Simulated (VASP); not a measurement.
# Co (P6_3/mmc) in VASP: settings compared

The runs below take Co through single point, with PBEsol, PBE.

Program: VASP 6.6.1. These are calculated values, not measurements. Logs are shortened: lines on timing, memory, paths and dates and some standing lists are left out, and cuts for length are marked.

**1. The cell of the first run**

The structure is hexagonal, space group P6_3/mmc (No. 194). Conventional cell: a = 2.471 Å, b = 2.471 Å, c = 8.088 Å, α = 90.00°, β = 90.00°, γ = 120.00°. Co (site symmetry -6m2) has 12 Co at 2.47 Å within 3.3 Å. Co (site symmetry -3m) has 12 Co at 2.47 Å within 3.3 Å.

**2. Single point, PBEsol**

INCAR

```
SYSTEM = Co
ALGO = Fast ; EDIFF = 1E-6
ENCUT = 520 ; GGA = PS
ISIF = 2 ; ISMEAR = -1
LASPH = .TRUE. ; LCHARG = .FALSE.
LREAL = .FALSE. ; LWAVE = .FALSE.
NBANDS = 26 ; NELM = 100
PREC = Accurate ; SIGMA = 0.05
```

KPOINTS

```
k-points
0
G
  12 12 4
  0 0 0
```

POSCAR

```
Co
1.0
    2.4705617809      0.0000000000      0.0000000000
   -1.2352808905      2.1395692639      0.0000000000
    0.0000000000      0.0000000000      8.0882338000
Co
4
Direct
    0.6666666667      0.3333333333      0.7500000000
    0.0000000000      0.0000000000      0.5000000000
    0.3333333333      0.6666666667      0.2500000000
    0.0000000000      0.0000000000      0.0000000000
```

Potentials or basis: VASP PAW PBE potentials, release 64 (Co).

On the command line:

```console
$ cat potpaw_PBE.64/Co/POTCAR > POTCAR
$ mpirun -np 1 vasp_std > vasp.out
```

OUTCAR:

```text
SYSTEM = Co
   EDIFF = 1E-6
   ENCUT = 520
   GGA = PS
   ISIF = 2
   ISMEAR = -1
   LASPH = .TRUE.
   LREAL = .FALSE.
   NELM = 100
   PREC = Accurate

 ion  position               nearest neighbor table
   1  0.667  0.333  0.750-   2 2.47   4 2.47   2 2.47   4 2.47   2 2.47   4 2.47
   2  0.000  0.000  0.500-   1 2.47   3 2.47   1 2.47   3 2.47   1 2.47   3 2.47
   3  0.333  0.667  0.250-   2 2.47   4 2.47   2 2.47   4 2.47   2 2.47   4 2.47
   4  0.000  0.000  0.000-   1 2.47   3 2.47   1 2.47   3 2.47   1 2.47   3 2.47

  LATTYP: Found a hexagonal cell.
 ALAT       =     2.4705617809
 C/A-ratio  =     3.2738439745

  Lattice vectors:

 A1 = (   2.4705617809,   0.0000000000,   0.0000000000)
 A2 = (  -1.2352808905,   2.1395692639,   0.0000000000)
 A3 = (   0.0000000000,   0.0000000000,   8.0882338000)

Analysis of symmetry for initial positions (statically):
=====================================================================
 Subroutine PRICEL returns:
 Original cell was already a primitive cell.

 Routine SETGRP: Setting up the symmetry group for a
 hexagonal supercell.

 Subroutine GETGRP returns: Found 24 space group operations
 (whereof 12 operations were pure point group operations)
 out of a pool of 24 trial point group operations.

The static configuration has the point symmetry D_3d.
 The point group associated with its full space group is D_6h.

Analysis of symmetry for dynamics (positions and initial velocities):
=====================================================================
 Subroutine PRICEL returns:
 Original cell was already a primitive cell.

 Routine SETGRP: Setting up the symmetry group for a
 hexagonal supercell.

 Subroutine GETGRP returns: Found 24 space group operations
 (whereof 12 operations were pure point group operations)
 out of a pool of 24 trial point group operations.

The dynamic configuration has the point symmetry D_3d.
 The point group associated with its full space group is D_6h.

 Subroutine INISYM returns: Found 24 space group operations
 (whereof 12 operations are pure point group operations),
 and found     1 'primitive' translations

----------------------------------------------------------------------------------------

                                     Primitive cell

  volume of cell :      42.7539

  direct lattice vectors                    reciprocal lattice vectors
[... 83 lines left out ...]
   ISTART =      0    job   : 0-new  1-cont  2-samecut
   ICHARG =      2    charge: 1-file 2-atom 10-const
   ISPIN  =      1    spin polarized calculation?
   LNONCOLLINEAR =      F non collinear calculations
   LSORBIT =      F    spin-orbit coupling
   LASPH  =      T    aspherical Exc in radial PAW
   ENCUT  =  520.0 eV  38.22 Ry    6.18 a.u.   4.59  4.59 15.04*2*pi/ulx,y,z
   NELM   =    100;   NELMIN=  2; NELMDL= -5     # of ELM steps
   EDIFF  = 0.1E-05   stopping-criterion for ELM
   LREAL  =      F    real-space projection
   EDIFFG = 0.1E-04   stopping-criterion for IOM
   NSW    =      0    number of steps for IOM
   IBRION =     -1    ionic relax: 0-MD 1-quasi-New 2-CG
   NFREE  =      0    steps in history (QN), initial steepest desc. (CG)
   ISIF   =      2    stress and relaxation
   ISYM   =      2    0-nonsym 1-usesym 2-fastsym
   POTIM  = 0.5000    time-step for ionic-motion
   TEBEG  =    0.0;   TEEND  =   0.0 temperature during run
   PSTRESS=    0.0 pullay stress
   NELECT =      36.0000    total number of electrons
   NUPDOWN=      -1.0000    fix difference up-down
   EMIN   =  10.00;   EMAX   =-10.00  energy-range for DOS
   EFERMI =   0.00;   METHOD = LEGACY
   ISMEAR =    -1;   SIGMA  =   0.05  broadening in eV -4-tet -1-fermi 0-gaus
   EFERMI_NEDOS =   21; number of points for ismear=-14 and -15
   IALGO  =     68    algorithm
   IMIX   =      4    mixing-type and parameters
     AMIX     =   0.40;   BMIX     =  1.00
     AMIX_MAG =   1.60;   BMIX_MAG =  1.00
  volume/ion in A,a.u.               =      10.69        72.13
  Fermi-wavevector in a.u.,A,eV,Ry     =   1.545908  2.921343 32.515647  2.389833
  Thomas-Fermi vector in A             =   2.651220
   LORBIT       =      0    0 simple, 1 ext, 2 COOP (PROOUT), +10 PAW based schemes
   GGA     = PS    functional components
   LHFCALC =     F    Hartree Fock is set to
   AEXX    =    0.0000 exact exchange contribution
   IVDW    =     0    specifies the selected vdW correction
   LEPSILON=     F    determine dielectric tensor
   LRPA    =     F    only Hartree local field effects (RPA)
 non-spin polarized calculation
 RMM-DIIS sequential band-by-band and
  energy-cutoff  :      520.00
  volume of cell :       42.75
 maximum number of plane-waves:      1170
   NGX =  9   NGY =  9   NGZ = 31

 number of electron      35.9999992 magnetization

 Free energy of the ion-electron system (eV)
  ---------------------------------------------------
  ext. energy  EPLUGINS =         0.00000000
  ---------------------------------------------------
  free energy    TOTEN  =       -30.12838667 eV

  energy without entropy =      -30.04808786  energy(sigma->0) =      -30.08823727

 E-fermi :  10.1585     XC(G=0): -13.6866

 val. band max:       10.1539011632   @ k =   0.2500   0.0833   0.2500
 cond. band min:      10.1704982472   @ k =   0.3333   0.3333   0.2500
 fundamental gap:      0.0165970840
 Fermi energy:        10.1585294340

 k-point     1 :       0.0000    0.0000    0.0000
  band No.  band energies     occupation
      1       1.2400      2.00000
      2       3.5041      2.00000
      3       3.5092      2.00000
      4       5.4706      2.00000
      5       7.8684      2.00000
      6       7.8830      2.00000
[... 685 lines left out ...]
     25      19.0945      0.00000
     26      20.3688      0.00000

 [... further k-points ...]
[... 5 lines left out ...]
  --------------------------------------------------------------------------------------
  -------------------------------------------------------------------------------------
  Total       -4.9773978     -4.9773978     -5.3723287      0.0000000      0.0000000      0.0000000
  in kB     -186.5250497   -186.5250497   -201.3248550      0.0000000      0.0000000      0.0000000
  external PRESSURE =    -191.4583181 kB  Pullay stress =       0.0000000 kB

 VOLUME and BASIS-vectors are now :
 -----------------------------------------------------------------------------
  energy-cutoff  :      520.00
  volume of cell :       42.75
      direct lattice vectors                 reciprocal lattice vectors
     2.470561781  0.000000000  0.000000000     0.404766239  0.233691897  0.000000000
    -1.235280890  2.139569264  0.000000000     0.000000000  0.467383794  0.000000000
     0.000000000  0.000000000  8.088233800     0.000000000  0.000000000  0.123636386

 POSITION                                       TOTAL-FORCE (eV/Angst)
 -----------------------------------------------------------------------------------
      1.23528      0.71319      6.06618        -0.000000      0.000000      0.000000
      0.00000      0.00000      4.04412        -0.000000      0.000000      0.000000
     -0.00000      1.42638      2.02206         0.000000     -0.000000     -0.000000
      0.00000      0.00000      0.00000        -0.000000      0.000000      0.000000
 -----------------------------------------------------------------------------------
    total drift:                                0.000000     -0.000000      0.000000

  FREE ENERGIE OF THE ION-ELECTRON SYSTEM (eV)
  ---------------------------------------------------
  free  energy   TOTEN  =       -30.1283866718 eV

  energy  without entropy=      -30.0480878624  energy(sigma->0) =      -30.08823727
```

OSZICAR:

```text
N       E                     dE             d eps       ncg     rms          rms(c)
DAV:   1     0.234543042694E+03    0.23454E+03   -0.15645E+04  3020   0.186E+03
DAV:   2    -0.229647463823E+02   -0.25751E+03   -0.24502E+03  2972   0.343E+02
DAV:   3    -0.360475702727E+02   -0.13083E+02   -0.12230E+02  3068   0.108E+02
DAV:   4    -0.362692140012E+02   -0.22164E+00   -0.22098E+00  3634   0.136E+01
DAV:   5    -0.362758279724E+02   -0.66140E-02   -0.66133E-02  3772   0.187E+00    0.219E+01
RMM:   6    -0.311380592312E+02    0.51378E+01   -0.45617E+01  3066   0.797E+01    0.870E+00
RMM:   7    -0.302598548402E+02    0.87820E+00   -0.73017E+00  3006   0.362E+01    0.421E+00
RMM:   8    -0.320126114755E+02   -0.17528E+01   -0.12221E+00  3121   0.107E+01    0.194E+01
RMM:   9    -0.301536458152E+02    0.18590E+01   -0.76078E-01  3053   0.999E+00    0.560E-01
RMM:  10    -0.301318703794E+02    0.21775E-01   -0.49277E-02  3264   0.174E+00    0.323E-01
RMM:  11    -0.301296064400E+02    0.22639E-02   -0.86694E-03  3567   0.581E-01    0.217E-01
RMM:  12    -0.301286372189E+02    0.96922E-03   -0.21269E-03  3646   0.389E-01    0.142E-01
RMM:  13    -0.301283647424E+02    0.27248E-03   -0.78805E-04  3752   0.164E-01    0.182E-02
RMM:  14    -0.301283829948E+02   -0.18252E-04   -0.24668E-04  4090   0.977E-02    0.141E-02
RMM:  15    -0.301283857338E+02   -0.27390E-05   -0.35920E-05  3774   0.319E-02    0.717E-03
RMM:  16    -0.301283866718E+02   -0.93805E-06   -0.52984E-06  2230   0.144E-02
   1 F= -.30128387E+02 E0= -.30088237E+02  d E =-.802988E-01
```

Wall time 61 s (1 thread of Intel Xeon Platinum 8259CL at 2.50GHz (Skylake/Cascade Lake), shared host); peak memory 0.18 GiB.

Results:

- Free energy: -30.1284 eV
- Pressure: -19.1 GPa
- Band gap on the k mesh: zero (band 18 reaches 10.61 eV, above the bottom of band 19 at 9.49 eV)

Levels at points of the mesh, in eV from the Fermi level:
| k point | band 15 | band 16 | band 17 | band 18 | band 19 | band 20 | band 21 | band 22 |
| --- | --- | --- | --- | --- | --- | --- | --- | --- |
| (0.00, 0.00, 0.00) | -1.55 | -0.79 | -0.79 | -0.44 | -0.44 | -0.18 | -0.18 | -0.16 |
| (0.50, 0.00, 0.00) | 0.32 | 0.33 | 0.37 | 0.45 | 0.46 | 0.47 | 0.52 | 1.60 |
| (0.00, 0.00, 0.50) | -1.57 | -1.57 | -0.61 | -0.61 | -0.61 | -0.61 | 0.06 | 0.06 |
| (0.50, 0.00, 0.50) | -0.04 | -0.04 | 0.33 | 0.33 | 0.44 | 0.44 | 1.84 | 1.84 |

Caveat: the PAW data sets were made with another functional, which shifts forces and pressure a little; the run has no spin polarisation. Spin polarisation is off, so any magnetic state and its effect on volume and gap are missing.

**3. Single point, PBE, collinear spin, ferromagnetic start**

INCAR

```
SYSTEM = Co
PREC     = Accurate       ! precision mode
ENCUT    = 520            ! plane-wave cutoff, eV
EDIFF    = 1E-6           ! SCF threshold, eV
ISMEAR   = -1             ! smearing method
SIGMA    = 0.05           ! smearing width, eV
LREAL    = .False.        ! projectors in reciprocal space
LASPH    = .True.         ! aspherical terms in the spheres
NELM     = 150            ! most SCF steps
ALGO     = Normal         ! electronic algorithm
ISIF     = 2              ! what is computed and relaxed
LWAVE    = .False.        ! write WAVECAR
LCHARG   = .True.         ! write CHGCAR
ISPIN    = 2              ! spin polarisation
MAGMOM   = 2 2 2 2        ! initial moments
LORBIT   = 11             ! projections on sites
LMAXMIX  = 4              ! l up to which the mixer works
GGA      = PE             ! functional
LELF     = .True.         ! ELF
LVHAR    = .True.       
NBANDS   = 30             ! bands
```

KPOINTS

```
Automatic mesh
0
Gamma
  9 9 3
  0 0 0
```

POSCAR is that of step 2.

Potentials or basis: VASP PAW PBE potentials, release 64 (Co).

On the command line:

```console
$ cat potpaw_PBE.64/Co/POTCAR > POTCAR
$ mpirun -np 1 vasp_std > vasp.out
```

Run time: 67 s. Hardware: 1 thread of Intel Xeon Platinum 8259CL at 2.50GHz (Skylake/Cascade Lake), shared host; peak memory 0.18 GiB.

Results (log left out):

```yaml
Free_energy: -28.1201 eV
Pressure: 2.2 GPa
Net_moment: 6.22 μB per cell
Site_moments: Co +1.58, +1.56 μB
Valence_electrons_inside_the_program's_atomic_spheres: Co 8.30, 8.31
```

Stress tensor (GPa, compression positive):
```
2.58 0.00 0.00
0.00 2.58 0.00
0.00 0.00 1.42
```

Levels at points of the mesh, in eV from the Fermi level:
Spin up:
```tsv
k point	band 19	band 20	band 21	band 22	band 23	band 24
(0.00, 0.00, 0.00)	-1.47	-1.15	-1.15	-0.76	-0.76	-0.29
```
Spin down:
| k point | band 11 | band 12 | band 13 | band 14 | band 15 | band 16 | band 17 | band 18 |
| --- | --- | --- | --- | --- | --- | --- | --- | --- |
| (0.00, 0.00, 0.00) | -1.17 | -0.90 | -0.90 | -0.85 | -0.85 | -0.34 | 0.03 | 0.03 |

(Continued in part 2 of 2.)
